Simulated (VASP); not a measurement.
Here is a VASP 6.6.1 calculation.

File INCAR:

```
PREC = Accurate
ENCUT = 600
EDIFF = 1E-6
ISMEAR = 0
SIGMA = 0.1
LREAL = False
LASPH = True
NELM = 200
ALGO = Normal
ISIF = 2
LWAVE = False
LCHARG = False
ISPIN = 2
MAGMOM = 0 0 0 1 1
LORBIT = 11
GGA = PE
NBANDS = 23
GGA_COMPAT = False
```

KPOINTS

```
regular mesh
0
Gamma
  4 4 4
```

File POSCAR:

```
Si3N2
1.0
    3.8911355600      0.0000000000      0.0000000000
    0.0000000000      3.8911355600      0.0000000000
    0.0000000000      0.0000000000      3.8911355600
Si N
3 2
Direct
    0.5000000000      0.0000000000      0.0000000000
    0.0000000000      0.5000000000      0.0000000000
    0.0000000000      0.0000000000      0.5000000000
    0.0000000000      0.0000000000      0.0000000000
    0.5000000000      0.5000000000      0.5000000000
```

Potentials or basis: VASP PAW PBE potentials, release 64 (Si, N).

Command:

```bash
$ cat potpaw_PBE.64/Si/POTCAR potpaw_PBE.64/N/POTCAR > POTCAR
$ mpirun -np 1 vasp_std > vasp.out
```

(1) Estimate the band gap on the k mesh.

(2) Estimate the pressure.

(3) What does it give for the net moment?

Results:

(1) zero (filled and empty bands overlap).

(2) 15.7 GPa.

(3) 0.00 μB per cell.

Caveat: the k points lie up to 0.40 Å⁻¹ apart, too coarse for converged energies and pressures of a metal.

Run time: the PBE single point behind this (5 atoms in its input) took 36 s on one MPI rank of Intel Xeon 8481C. The host was shared with other jobs.
